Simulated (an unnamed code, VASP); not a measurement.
CsH: VASP beside the unnamed code

```
Cs H
1.0
     0.00000    3.49517    3.49517
     3.49517    0.00000    3.49517
     3.49517    3.49517    0.00000
Cs H
1 1
Direct
  0.00000 0.00000 0.00000
  0.25000 0.25000 0.25000
```

Alike in both runs: task single point; functional PBE-based screened hybrid with 20 % exact exchange with a share of 0.2 of exact exchange and HFSCREEN = 0.2078; k mesh 4 × 4 × 4; no spin polarisation.

|  | VASP | unnamed code |
| --- | --- | --- |
| version | VASP 6.6.1 | unnamed code |
| potentials or method | VASP PAW PBE potentials, release 64 (Cs_sv, H) | plane waves |
| plane-wave cutoff (eV) | 400 | 420 |
| occupations | gaussian, width 0.01 eV | fixed |
| valence electrons in the cell | 10 | 10 |

The unnamed code gave:

- gap on the k mesh at the Fermi level (eV): 3.60
- pressure (GPa): 0.0

Question: What did VASP give for the same quantities?

Answer: gap on the k mesh at the Fermi level (eV): 3.59; pressure (GPa): -0.1.

VASP's potentials were made for PBE, not for PBE-based screened hybrid with 20 % exact exchange. The unnamed code's warnings: stress exchange threshold loose, stress scf threshold loose.

Neither program's run includes spin-orbit coupling.

Time and hardware:

- unnamed code: 7.7 s of wall time on 4 threads of an Arm Neoverse V1, started by `dft run input.yaml --threads 4 --pin off --max-ram 3686MiB --backend cpu --events-out ev --progress --plain --runs-dir out`.

Each time is that of a single run on a host shared with other jobs, which can slow it. A run may also have computed things that aren't shown. The unnamed code was a development build.
